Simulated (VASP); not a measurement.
# SiB: single point with PBE

The system is SiB.

```
Si B
1.0
     2.49478    0.00000    0.00000
    -1.24739    2.16054    0.00000
     0.00000    0.00000    4.20148
Si B
1 1
Direct
  0.00000 0.00000 0.22242
  0.00000 0.00000 0.72241
```

The cell was generated, and may not be a known phase.

* Program: VASP 6.6.1
* Task: single point
* Functional: PBE
* Potentials or basis: VASP PAW PBE potentials, release 64 (Si, B)
* Cutoff: 500 eV
* k mesh: 9 × 9 × 4
* Occupations: gaussian, width 0.2 eV
* Spin: no spin polarisation

```json
{"Pressure": "-0.3 GPa", "Band gap on the k mesh": "zero (an odd number of electrons rules out a gap without spin polarisation)"}
```

Stress tensor (GPa, compression positive):
```
-0.40  0.00  0.00
 0.00 -0.40  0.00
 0.00  0.00 -0.24
```

Levels at points of the mesh, in eV from the Fermi level:
```tsv
k point	band 1	band 2	band 3	band 4	band 5	band 6	band 7	band 8
(0.00, 0.00, 0.00)	-14.04	-6.43	-6.05	8.66	8.66	12.35	14.18	14.62
(0.00, 0.00, 0.50)	-13.00	-10.88	1.15	4.02	8.88	8.88	14.48	14.48
```

Wall time 10 s on 1 thread of Intel Xeon 8259CL (shared host), peak memory 0.13 GiB.

Caveat: the k points lie up to 0.37 Å⁻¹ apart, too coarse for converged energies and pressures of a metal; an odd number of electrons without spin polarisation forces a metal; a magnetic or distorted state may lie lower.
